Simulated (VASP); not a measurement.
A run of VASP 6.6.1 is set up as follows.

File POSCAR:

```
Os
1.0
    0.0000000000      1.9129311828      1.9129311828
    1.9129311828      0.0000000000      1.9129311828
    1.9129311828      1.9129311828      0.0000000000
Os
1
Direct
    0.0000000000      0.0000000000      0.0000000000
```

File INCAR.step1:

```
SYSTEM = Os
PREC     = Accurate       ! precision mode
ENCUT    = 660            ! plane-wave cutoff, eV
ISMEAR   = 0              ! smearing method
SIGMA    = 0.1            ! smearing width, eV
LREAL    = .FALSE.        ! projectors in reciprocal space
LASPH    = .TRUE.         ! aspherical terms in the spheres
NELM     = 120            ! most SCF steps
NBANDS   = 10             ! bands
GGA      = PE             ! functional
ALGO     = Normal         ! electronic algorithm
EDIFF    = 1E-5           ! SCF threshold, eV
LWAVE    = .TRUE.         ! write WAVECAR
LCHARG   = .FALSE.        ! write CHGCAR
GGA_COMPAT= .FALSE.
```

File INCAR.step2:

```
SYSTEM = Os
PREC     = Accurate       ! precision mode
ENCUT    = 660            ! plane-wave cutoff, eV
EDIFF    = 1E-6           ! SCF threshold, eV
ISMEAR   = 0              ! smearing method
SIGMA    = 0.1            ! smearing width, eV
LREAL    = .FALSE.        ! projectors in reciprocal space
LASPH    = .TRUE.         ! aspherical terms in the spheres
NELM     = 120            ! most SCF steps
ALGO     = Normal         ! electronic algorithm
ISIF     = 2              ! what is computed and relaxed
LWAVE    = .FALSE.        ! write WAVECAR
LCHARG   = .FALSE.        ! write CHGCAR
METAGGA  = R2SCAN         ! meta-GGA
LMIXTAU  = .TRUE.       
NBANDS   = 10             ! bands
ISTART   = 1            
GGA_COMPAT= .FALSE.
```

File KPOINTS:

```
Automatic mesh
0
G
  8 8 8
  0 0 0
```

Potentials or basis: VASP PAW PBE potentials, release 64 (Os).

Command:

```sh
$ cat potpaw_PBE.64/Os/POTCAR > POTCAR
$ cp INCAR.step1 INCAR
$ mpirun -np 1 vasp_std > vasp.out
$ cp INCAR.step2 INCAR
$ mpirun -np 1 vasp_std > vasp.out
```

(1) Estimate the band gap on the k mesh.

(2) Predict the pressure.

## Answers

(1) zero (bands 4 and 5 overlap by 3.46 eV).

(2) 3.2 GPa.

Caveat: the cell stands under pressure; the PAW data sets were made with another functional, which shifts forces and pressure a little; spin-orbit coupling is left out, which moves the levels of the heavy elements.

Cost: the r2SCAN single point behind this took 27 s on one MPI rank of Intel Xeon (Emerald Rapids). The host was shared, so the time is rough.
